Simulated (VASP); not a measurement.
A run of VASP 6.6.1 is set up as follows.

The input POSCAR:

```
MgS
1.0
    3.6454348056      0.0000000000      0.0000000000
   -1.8227174028      3.1570391495      0.0000000000
    0.0000000000      0.0000000000      6.1473560907
Mg S
2 2
Direct
    0.0000000000      0.0000000000      0.0000000000
    0.0000000000      0.0000000000      0.5000000000
    0.3333333333      0.6666666667      0.2500000000
    0.6666666667      0.3333333333      0.7500000000
```

INCAR.step1

```
PREC = Accurate
ENCUT = 520
EDIFF = 1E-5
ISMEAR = 0
SIGMA = 0.01
LREAL = False
LASPH = True
NELM = 80
ALGO = Normal
ISIF = 2
LWAVE = True
GGA = PE
NBANDS = 16
```

Contents of INCAR.step2:

```
PREC = Accurate
ENCUT = 520
EDIFF = 1E-6
ISMEAR = 0
SIGMA = 0.01
LREAL = False
LASPH = True
NELM = 80
ALGO = Normal
ISIF = 2
LWAVE = False
LCHARG = True
GGA = PE
LHFCALC = True
HFSCREEN = 0.2079
PRECFOCK = Normal
LELF = True
LVHAR = True
ISTART = 1
NBANDS = 16
```

The input KPOINTS:

```
Automatic mesh
0
Gamma
  6 6 4
```

Potentials or basis: VASP PAW PBE potentials, release 64 (Mg, S).

Run with:

```console
$ cat potpaw_PBE.64/Mg/POTCAR potpaw_PBE.64/S/POTCAR > POTCAR
$ cp INCAR.step1 INCAR
$ mpirun -np 1 vasp_std > vasp.out
$ cp INCAR.step2 INCAR
$ mpirun -np 1 vasp_std > vasp.out
```

(1) What does it give for the pressure?

(2) Predict the band gap on the k mesh.

## Answers

(1) -0.7 GPa.

(2) 4.41 eV (least direct gap 4.62 eV).

Caveat: the PAW data sets were made with another functional, which shifts forces and pressure a little.

Run time: the HSE06 single point behind this (4 atoms in its input) took 25 min (wall time) on one MPI rank of Intel Xeon 6975P-C (Granite Rapids). The host was shared with other jobs.
